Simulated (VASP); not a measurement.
# SnSe (I4/mmm) in VASP: a series of runs

SnSe is run at these levels: PBEsol; tasks: electric field gradients.

Program: VASP 6.6.1. These are calculated values, not measurements. Logs are shortened: lines on timing, memory, paths and dates and some standing lists are left out, and cuts for length are marked.

## Step 1: The cell of the first run

It takes space group I4/mmm (No. 139, tetragonal). The conventional cell has a = 4.257 Å, b = 4.257 Å, c = 5.900 Å, α = 90.00°, β = 90.00°, γ = 90.00°. Within 3.9 Å of Sn (site symmetry 4/mmm) lie 6 Se at 2.95 to 3.01 Å. Within 3.9 Å of Se (site symmetry 4/mmm) lie 6 Sn at 2.95 to 3.01 Å.

## Step 2: Electric field gradients, PBEsol (zz strain of -2 %)

File INCAR:

```
PREC     = Accurate       # precision mode
ENCUT    = 400            # plane-wave cutoff, eV
EDIFF    = 1E-8           # SCF threshold, eV
ISMEAR   = -1             # smearing method
SIGMA    = 0.01           # smearing width, eV
LREAL    = F              # projectors in reciprocal space
LASPH    = T              # aspherical terms in the spheres
NELM     = 120            # most SCF steps
ALGO     = Normal         # electronic algorithm
ISIF     = 2              # what is computed and relaxed
LWAVE    = F              # write WAVECAR
LCHARG   = F              # write CHGCAR
GGA      = PS             # functional
LEFG     = T            
NBANDS   = 17             # bands
GGA_COMPAT= F
```

File KPOINTS:

```
Automatic mesh
0
Gamma
  7 7 7
```

File POSCAR:

```
SnSe
1.0
    0.0000000000      3.0100000000      2.9498000000
    3.0100000000      0.0000000000      2.9498000000
    3.0100000000      3.0100000000      0.0000000000
Sn Se
1 1
Direct
    0.0000000000      0.0000000000      0.0000000000
    0.5000000000      0.5000000000      0.5000000000
```

Potentials or basis: VASP PAW PBE potentials, release 64 (Sn_d, Se).

The run is started by

```
$ cat potpaw_PBE.64/Sn_d/POTCAR potpaw_PBE.64/Se/POTCAR > POTCAR
$ mpirun -np 1 vasp_std > vasp.out
```

OUTCAR:

```text
PREC = Accurate
   ENCUT = 400
   EDIFF = 1E-8
   ISMEAR = -1
   LREAL = F
   LASPH = T
   NELM = 120
   ISIF = 2
   GGA = PS

 ion  position               nearest neighbor table
   1  0.000  0.000  0.000-   2 2.95   2 2.95   2 3.01   2 3.01   2 3.01   2 3.01
   2  0.500  0.500  0.500-   1 2.95   1 2.95   1 3.01   1 3.01   1 3.01   1 3.01

  LATTYP: Found a body centered tetragonal cell.
 ALAT       =     4.2567828227
 C/A-ratio  =     1.3859292911

  Lattice vectors:

 A1 = (   0.0000000000,  -3.0100000000,  -2.9498000000)
 A2 = (   0.0000000000,   3.0100000000,  -2.9498000000)
 A3 = (   3.0100000000,   0.0000000000,   2.9498000000)

Analysis of symmetry for initial positions (statically):
=====================================================================
 Subroutine PRICEL returns:
 Original cell was already a primitive cell.

 Routine SETGRP: Setting up the symmetry group for a
 body centered tetragonal supercell.

 Subroutine GETGRP returns: Found 16 space group operations
 (whereof 16 operations were pure point group operations)
 out of a pool of 16 trial point group operations.

The static configuration has the point symmetry D_4h.

Analysis of symmetry for dynamics (positions and initial velocities):
=====================================================================
 Subroutine PRICEL returns:
 Original cell was already a primitive cell.

 Routine SETGRP: Setting up the symmetry group for a
 body centered tetragonal supercell.

 Subroutine GETGRP returns: Found 16 space group operations
 (whereof 16 operations were pure point group operations)
 out of a pool of 16 trial point group operations.

The dynamic configuration has the point symmetry D_4h.

 Subroutine INISYM returns: Found 16 space group operations
 (whereof 16 operations are pure point group operations),
 and found     1 'primitive' translations

----------------------------------------------------------------------------------------

                                     Primitive cell

  volume of cell :      53.4510

  direct lattice vectors                    reciprocal lattice vectors
     0.000000000  3.010000000  2.949800000    -0.166112957  0.166112957  0.169503017
     3.010000000  0.000000000  2.949800000     0.166112957 -0.166112957  0.169503017
     3.010000000  3.010000000  0.000000000     0.166112957  0.166112957 -0.169503017

  length of vectors
     4.214429978  4.214429978  4.256782823     0.289686558  0.289686558  0.289686558

  position of ions in fractional coordinates (direct lattice)
     0.000000000  0.000000000  0.000000000
     0.500000000  0.500000000  0.500000000

  ion indices of the primitive-cell ions
   primitive index   ion index
                 1           1
                 2           2

----------------------------------------------------------------------------------------

 KPOINTS: Automatic mesh

Automatic generation of k-mesh.
 Grid dimensions read from file:
 generate k-points for:    7    7    7

 Generating k-lattice:

  Cartesian coordinates                     Fractional coordinates (reciprocal lattice)
    -0.023730422  0.023730422  0.024214717     0.142857143  0.000000000  0.000000000
     0.023730422 -0.023730422  0.024214717     0.000000000  0.142857143  0.000000000
     0.023730422  0.023730422 -0.024214717    -0.000000000 -0.000000000  0.142857143

  Length of vectors
     0.041383794  0.041383794  0.041383794

  Shift w.r.t. Gamma in fractional coordinates (k-lattice)
     0.000000000  0.000000000  0.000000000

 Subroutine IBZKPT returns following result:
 ===========================================

 Found     40 irreducible k-points:

 Following reciprocal coordinates:
            Coordinates               Weight
  0.000000  0.000000  0.000000      1.000000
  0.142857  0.000000  0.000000      8.000000
  0.285714  0.000000  0.000000      8.000000
  0.428571  0.000000  0.000000      8.000000
  0.142857  0.142857  0.000000      2.000000
  0.285714  0.142857  0.000000      8.000000
[... 16 lines left out ...]
  0.428571  0.285714  0.142857      8.000000
 -0.428571  0.285714  0.142857     16.000000
 [... further k-points ...]
   k-points           NKPTS =     40   k-points in BZ     NKDIM =     40   number of bands    NBANDS=     17
   number of dos      NEDOS =    301   number of ions     NIONS =      2
   total plane-waves  NPLWV =  21952
   dimension x,y,z NGX =    28 NGY =   28 NGZ =   28
   dimension x,y,z NGXF=    56 NGYF=   56 NGZF=   56
   ions per type =               1   1
   NGX,Y,Z   is equivalent  to a cutoff of  11.05, 11.05, 10.94 a.u.
   NGXF,Y,Z  is equivalent  to a cutoff of  22.09, 22.09, 21.87 a.u.
 SYSTEM =  unknown system
   PREC   = accura    normal or accurate (medium, high low for compatibility)
   ISTART =      0    job   : 0-new  1-cont  2-samecut
   ICHARG =      2    charge: 1-file 2-atom 10-const
   ISPIN  =      1    spin polarized calculation?
   LNONCOLLINEAR =      F non collinear calculations
   LSORBIT =      F    spin-orbit coupling
   LASPH  =      T    aspherical Exc in radial PAW
   ENCUT  =  400.0 eV  29.40 Ry    5.42 a.u.   6.87  6.87  6.94*2*pi/ulx,y,z
   NELM   =    120;   NELMIN=  2; NELMDL= -5     # of ELM steps
   EDIFF  = 0.1E-07   stopping-criterion for ELM
   LREAL  =      F    real-space projection
   EDIFFG = 0.1E-06   stopping-criterion for IOM
   NSW    =      0    number of steps for IOM
   IBRION =     -1    ionic relax: 0-MD 1-quasi-New 2-CG
   NFREE  =      0    steps in history (QN), initial steepest desc. (CG)
   ISIF   =      2    stress and relaxation
   ISYM   =      2    0-nonsym 1-usesym 2-fastsym
   POTIM  = 0.5000    time-step for ionic-motion
   TEBEG  =    0.0;   TEEND  =   0.0 temperature during run
   PSTRESS=    0.0 pullay stress
   NELECT =      20.0000    total number of electrons
   NUPDOWN=      -1.0000    fix difference up-down
   EMIN   =  10.00;   EMAX   =-10.00  energy-range for DOS
   EFERMI =   0.00;   METHOD = LEGACY
   ISMEAR =    -1;   SIGMA  =   0.01  broadening in eV -4-tet -1-fermi 0-gaus
   EFERMI_NEDOS =   21; number of points for ismear=-14 and -15
   IALGO  =     38    algorithm
   IMIX   =      4    mixing-type and parameters
     AMIX     =   0.40;   BMIX     =  1.00
     AMIX_MAG =   1.60;   BMIX_MAG =  1.00
  volume/ion in A,a.u.               =      26.73       180.35
  Fermi-wavevector in a.u.,A,eV,Ry     =   1.179686  2.229283 18.934661  1.391658
  Thomas-Fermi vector in A             =   2.315992
   LORBIT       =      0    0 simple, 1 ext, 2 COOP (PROOUT), +10 PAW based schemes
   GGA     = PS    functional components
   LHFCALC =     F    Hartree Fock is set to
   AEXX    =    0.0000 exact exchange contribution
   IVDW    =     0    specifies the selected vdW correction
   LEPSILON=     F    determine dielectric tensor
   LRPA    =     F    only Hartree local field effects (RPA)
 non-spin polarized calculation
  energy-cutoff  :      400.00
  volume of cell :       53.45
 maximum number of plane-waves:       982
   NGX = 13   NGY = 13   NGZ = 13

 number of electron      19.9999990 magnetization

 Free energy of the ion-electron system (eV)
  ---------------------------------------------------
  ext. energy  EPLUGINS =         0.00000000
  ---------------------------------------------------
  free energy    TOTEN  =        -8.97675648 eV

  energy without entropy =       -8.97675648  energy(sigma->0) =       -8.97675648

 E-fermi :   5.9687     XC(G=0):  -9.8669

 val. band max:        5.6538199441   @ k =  -0.2857  -0.0000   0.1429
 cond. band min:       6.2762083178   @ k =  -0.2857   0.1429   0.0000
 fundamental gap:      0.6223883737
 Fermi energy:         5.9686973911

 k-point     1 :       0.0000    0.0000    0.0000
  band No.  band energies     occupation
      1     -15.8180      2.00000
      2     -15.8172      2.00000
      3     -15.8120      2.00000
      4     -15.8120      2.00000
      5     -15.8103      2.00000
      6      -8.3498      2.00000
[... 9 lines left out ...]
     16      11.5497      0.00000
     17      13.6842      0.00000

 k-point     2 :       0.1429    0.0000    0.0000
  band No.  band energies     occupation
      1     -15.8191      2.00000
      2     -15.8163      2.00000
      3     -15.8121      2.00000
      4     -15.8098      2.00000
      5     -15.8097      2.00000
      6      -8.2017      2.00000
[... 9 lines left out ...]
     16      11.9699      0.00000
     17      14.9765      0.00000
[... 421 lines left out ...]
 k-point    24 :      -0.4286    0.2857    0.1429
  band No.  band energies     occupation
      1     -15.8293      2.00000
      2     -15.8180      2.00000
      3     -15.8136      2.00000
      4     -15.8015      2.00000
      5     -15.7958      2.00000
      6      -7.2045      2.00000
[... 9 lines left out ...]
     16      16.0585      0.00000
     17      17.1466      0.00000

 [... further k-points ...]
[... 5 lines left out ...]
  --------------------------------------------------------------------------------------
  -------------------------------------------------------------------------------------
  Total       -0.5672245     -0.5672245      0.3107966      0.0000000      0.0000000     -0.0000000
  in kB      -17.0023904    -17.0023904      9.3160375      0.0000000      0.0000000     -0.0000000
  external PRESSURE =      -8.2295811 kB  Pullay stress =       0.0000000 kB

 VOLUME and BASIS-vectors are now :
 -----------------------------------------------------------------------------
  energy-cutoff  :      400.00
  volume of cell :       53.45
      direct lattice vectors                 reciprocal lattice vectors
     0.000000000  3.010000000  2.949800000    -0.166112957  0.166112957  0.169503017
     3.010000000  0.000000000  2.949800000     0.166112957 -0.166112957  0.169503017
     3.010000000  3.010000000  0.000000000     0.166112957  0.166112957 -0.169503017

 POSITION                                       TOTAL-FORCE (eV/Angst)
 -----------------------------------------------------------------------------------
      0.00000      0.00000      0.00000         0.000000      0.000000     -0.000000
      3.01000      3.01000      2.94980         0.000000      0.000000      0.000000
 -----------------------------------------------------------------------------------
    total drift:                               -0.000000      0.000000      0.000000

  FREE ENERGIE OF THE ION-ELECTRON SYSTEM (eV)
  ---------------------------------------------------
  free  energy   TOTEN  =        -8.9767564822 eV

  energy  without entropy=       -8.9767564822  energy(sigma->0) =       -8.97675648

 Electric field gradients (V/A^2)
---------------------------------------------------------------------
 ion       V_xx      V_yy      V_zz      V_xy      V_xz      V_yz
---------------------------------------------------------------------
   1      14.000    14.000   -28.000     0.001     0.003     0.003
   2       2.138     2.138    -4.275    -0.000    -0.000    -0.000
---------------------------------------------------------------------

 Electric field gradients after diagonalization (V/A^2)
 (convention: |V_zz| > |V_xx| > |V_yy|)
----------------------------------------------------------------------
 ion       V_xx      V_yy      V_zz     asymmetry (V_yy - V_xx)/ V_zz
----------------------------------------------------------------------
   1      14.001    13.999   -28.000       0.000
   2       2.138     2.138    -4.275       0.000
----------------------------------------------------------------------

           NMR quadrupolar parameters

 Cq : quadrupolar parameter    Cq=e*Q*V_zz/h
 eta: asymmetry parameters     (V_yy - V_xx)/ V_zz
 Q  : nuclear electric quadrupole moment in mb (millibarn)
----------------------------------------------------------------------
 ion       Cq(MHz)       eta       Q (mb)
----------------------------------------------------------------------
   1      -0.068       0.000       1.000
   2      -0.010       0.000       1.000
----------------------------------------------------------------------
```

Wall time 40 s (1 thread of Intel Xeon 8259CL, shared host); peak memory 0.17 GiB.

Results:

```yaml
Free_energy: -8.9768 eV
Pressure: -0.8 GPa
Band_gap_on_the_k_mesh: 0.62 eV (least direct gap 0.64 eV)
Largest_electric_field_gradient_by_atom: Sn -28.0; Se -4.3 V/Å²
```

Levels at points of the mesh, in eV from the valence-band top:
```csv
k point,band 8,band 9,band 10,band 11,band 12,band 13
"(0.00, 0.00, 0.00)",-2.36,-2.16,-2.16,4.21,4.21,4.71
```

Electric field gradients, principal values (V/Å²):
| atom | least | middle | greatest (by size) |
| --- | --- | --- | --- |
| 1 Sn | 13.999 | 14.001 | -28.000 |
| 2 Se | 2.138 | 2.138 | -4.275 |

Caveat: the cell differs from its parent crystal (zz strain of -2 %); semilocal functionals underestimate gaps, and a narrow one can read as zero; without QUAD_EFG the Cq values of the log hold for a quadrupole moment of 1 mb, not for the nuclei; the PAW data sets were made with another functional, which shifts forces and pressure a little; spin-orbit coupling is left out, which moves the levels of the heavy elements. A k mesh can miss the band edges.

## Step 3: Electric field gradients, PBEsol (equal xx and yy strain of +1 %)

File INCAR:

```
SYSTEM = SnSe
PREC = Accurate
ENCUT = 400
EDIFF = 1E-8
ISMEAR = -1
SIGMA = 0.01
LREAL = .False.
LASPH = .True.
NELM = 120
ALGO = Normal
ISIF = 2
LWAVE = .False.
LCHARG = .False.
GGA = PS
LEFG = .True.
NBANDS = 17
GGA_COMPAT = .False.
```

File KPOINTS:

```
Automatic mesh
0
Gamma
  7 7 7
  0 0 0
```

File POSCAR:

```
SnSe
1.0
    0.0000000000      3.0401000000      3.0100000000
    3.0401000000      0.0000000000      3.0100000000
    3.0401000000      3.0401000000      0.0000000000
Sn Se
1 1
Direct
    0.0000000000      0.0000000000      0.0000000000
    0.5000000000      0.5000000000      0.5000000000
```

Potentials or basis: VASP PAW PBE potentials, release 64 (Sn_d, Se).

The run is started by

```
$ cat potpaw_PBE.64/Sn_d/POTCAR potpaw_PBE.64/Se/POTCAR > POTCAR
$ mpirun -np 1 vasp_std > vasp.out
```

OUTCAR:

```text
SYSTEM = SnSe
   PREC = Accurate
   ENCUT = 400
   EDIFF = 1E-8
   ISMEAR = -1
   LREAL = .False.
   LASPH = .True.
   NELM = 120
   ISIF = 2
   GGA = PS

 ion  position               nearest neighbor table
   1  0.000  0.000  0.000-   2 3.01   2 3.01   2 3.04   2 3.04   2 3.04   2 3.04
   2  0.500  0.500  0.500-   1 3.01   1 3.01   1 3.04   1 3.04   1 3.04   1 3.04

  LATTYP: Found a body centered tetragonal cell.
 ALAT       =     4.2993506510
 C/A-ratio  =     1.4002114479

  Lattice vectors:

[... 693 lines left out ...]
  ---------------------------------------------------
  free  energy   TOTEN  =        -8.9565721823 eV

  energy  without entropy=       -8.9565721823  energy(sigma->0) =       -8.95657218

 Electric field gradients (V/A^2)
---------------------------------------------------------------------
 ion       V_xx      V_yy      V_zz      V_xy      V_xz      V_yz
---------------------------------------------------------------------
   1       6.750     6.750   -13.501     0.000     0.001     0.001
   2       0.759     0.759    -1.517     0.000     0.000     0.000
---------------------------------------------------------------------

 Electric field gradients after diagonalization (V/A^2)
 (convention: |V_zz| > |V_xx| > |V_yy|)
----------------------------------------------------------------------
 ion       V_xx      V_yy      V_zz     asymmetry (V_yy - V_xx)/ V_zz
----------------------------------------------------------------------
   1       6.751     6.750   -13.501       0.000
   2       0.759     0.758    -1.517       0.000
----------------------------------------------------------------------

           NMR quadrupolar parameters

 Cq : quadrupolar parameter    Cq=e*Q*V_zz/h
 eta: asymmetry parameters     (V_yy - V_xx)/ V_zz
 Q  : nuclear electric quadrupole moment in mb (millibarn)
----------------------------------------------------------------------
 ion       Cq(MHz)       eta       Q (mb)
----------------------------------------------------------------------
   1      -0.033       0.000       1.000
   2      -0.004       0.000       1.000
----------------------------------------------------------------------
```

OSZICAR:

```text
N       E                     dE             d eps       ncg     rms          rms(c)
DAV:   1     0.119468451242E+03    0.11947E+03   -0.85058E+03  1403   0.120E+03
DAV:   2     0.199305917485E+01   -0.11748E+03   -0.11394E+03  1497   0.306E+02
DAV:   3    -0.887119217414E+01   -0.10864E+02   -0.10806E+02  1618   0.869E+01
DAV:   4    -0.913332751188E+01   -0.26214E+00   -0.26201E+00  1679   0.144E+01
DAV:   5    -0.914082825477E+01   -0.75007E-02   -0.75002E-02  1960   0.235E+00    0.293E+00
DAV:   6    -0.896032655179E+01    0.18050E+00   -0.44878E-01  1976   0.421E+00    0.172E+00
DAV:   7    -0.895664874027E+01    0.36778E-02   -0.72261E-02  1648   0.127E+00    0.845E-01
DAV:   8    -0.895677385044E+01   -0.12511E-03   -0.77099E-03  1711   0.729E-01    0.102E-01
DAV:   9    -0.895654192279E+01    0.23193E-03   -0.14826E-03  1965   0.275E-01    0.454E-02
DAV:  10    -0.895657039204E+01   -0.28469E-04   -0.12444E-04  1595   0.708E-02    0.874E-03
DAV:  11    -0.895657218067E+01   -0.17886E-05   -0.65362E-06  1841   0.190E-02    0.214E-03
DAV:  12    -0.895657223312E+01   -0.52452E-07   -0.26707E-07  1811   0.643E-03    0.573E-04
DAV:  13    -0.895657220701E+01    0.26113E-07   -0.26054E-08  1561   0.105E-03    0.238E-04
DAV:  14    -0.895657217408E+01    0.32926E-07   -0.67100E-09  1216   0.103E-03    0.801E-05
DAV:  15    -0.895657218234E+01   -0.82555E-08   -0.52834E-10   829   0.251E-04
   1 F= -.89565722E+01 E0= -.89565722E+01  d E =-.455813E-15
```

stdout:

```text
POSCAR found type information on POSCAR SnSe
 POSCAR found :  2 types and       2 ions
 scaLAPACK will be used
 -----------------------------------------------------------------------------
|                                                                             |
|                                                                             |
|     You enforced a specific xc type in the INCAR file but a different       |
|     I HOPE YOU KNOW WHAT YOU ARE DOING!                                     |
|                                                                             |
 -----------------------------------------------------------------------------

 LDA part: xc-table for (Slater+PW92), standard interpolation
 POSCAR, INCAR and KPOINTS ok, starting setup
 FFT: planning ... GRIDC
 FFT: planning ... GRID_SOFT
 FFT: planning ... GRID
 WAVECAR not read
 entering main loop
ion   1

ion   2
```

It took 40 s on 1 thread of Intel Xeon 8259CL, shared host; peak memory 0.17 GiB.

What came out:

| Quantity | Value |
| --- | --- |
| Free energy | -8.9566 eV |
| Pressure | -2.8 GPa |
| Band gap on the k mesh | 0.74 eV (least direct gap 0.74 eV) |
| Largest electric field gradient by atom | Sn -13.5; Se -1.5 V/Å² |

Stress tensor (GPa, compression positive):
```
-3.15  0.00  0.00
 0.00 -3.15  0.00
 0.00  0.00 -2.09
```

Levels at points of the mesh, in eV from the valence-band top:
```csv
k point,band 7,band 8,band 9,band 10,band 11,band 12,band 13,band 14
"(0.00, 0.00, 0.00)",-5.05,-2.06,-1.97,-1.97,4.26,4.26,4.49,5.93
```

Electric field gradients, principal values (V/Å²):
| atom | least | middle | greatest (by size) |
| --- | --- | --- | --- |
| 1 Sn | 6.750 | 6.751 | -13.501 |
| 2 Se | 0.758 | 0.759 | -1.517 |

Caveat: the cell differs from its parent crystal (equal xx and yy strain of +1 %); semilocal functionals underestimate gaps, and a narrow one can read as zero; without QUAD_EFG the Cq values of the log hold for a quadrupole moment of 1 mb, not for the nuclei; the PAW data sets were made with another functional, which shifts forces and pressure a little; spin-orbit coupling is left out, which moves the levels of the heavy elements. A k mesh can miss the band edges.

[end of part 1 of 4]
